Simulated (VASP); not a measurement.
Set up this calculation in VASP 6.6.1, as the native input.

```yaml
Task: single point
Functional: LDA
Potentials_or_basis: VASP PAW LDA potentials, release 64 (Si)
Cutoff: 500 eV
k_mesh: 20 × 20 × 20
Occupations: gaussian, width 0.1 eV
Spin: no spin polarisation
Dipole_correction: no
Further_INCAR_settings: ALGO = Normal; EDIFF = 1e-06; NBANDS = 8
```

The structure of Si lies in POSCAR:

```
Si
1.0
   -1.6356629409      1.6356629409      1.3048122898
    1.6356629409     -1.6356629409      1.3048122898
    1.6356629409      1.6356629409     -1.3048122898
Si
1
Direct
    0.0000000000      0.0000000000      0.0000000000
```

The input as run:

INCAR

```
SYSTEM = Si
PREC     = Accurate       ! precision mode
ENCUT    = 500            ! plane-wave cutoff, eV
EDIFF    = 1E-6           ! SCF threshold, eV
ISMEAR   = 0              ! smearing method
SIGMA    = 0.1            ! smearing width, eV
LREAL    = .FALSE.        ! projectors in reciprocal space
LASPH    = .TRUE.         ! aspherical terms in the spheres
NELM     = 120            ! most SCF steps
ALGO     = Normal         ! electronic algorithm
ISIF     = 2              ! what is computed and relaxed
LWAVE    = .FALSE.        ! write WAVECAR
LCHARG   = .FALSE.        ! write CHGCAR
NBANDS   = 8              ! bands
GGA_COMPAT= .FALSE.
```

KPOINTS

```
Automatic mesh
0
G
  20 20 20
  0 0 0
```

Potentials or basis: VASP PAW LDA potentials, release 64 (Si).

Launch:

```bash
$ cat potpaw_LDA.64/Si/POTCAR > POTCAR
$ mpirun -np 1 vasp_std > vasp.out
```

It gave:

- Pressure: 0.1 GPa
- Band gap on the k mesh: zero (bands 2 and 3 overlap by 13.17 eV)

It took 37 s on 1 thread of Intel(R) Xeon(R) Processor (Emerald Rapids), on a shared host, peak memory 0.16 GiB.
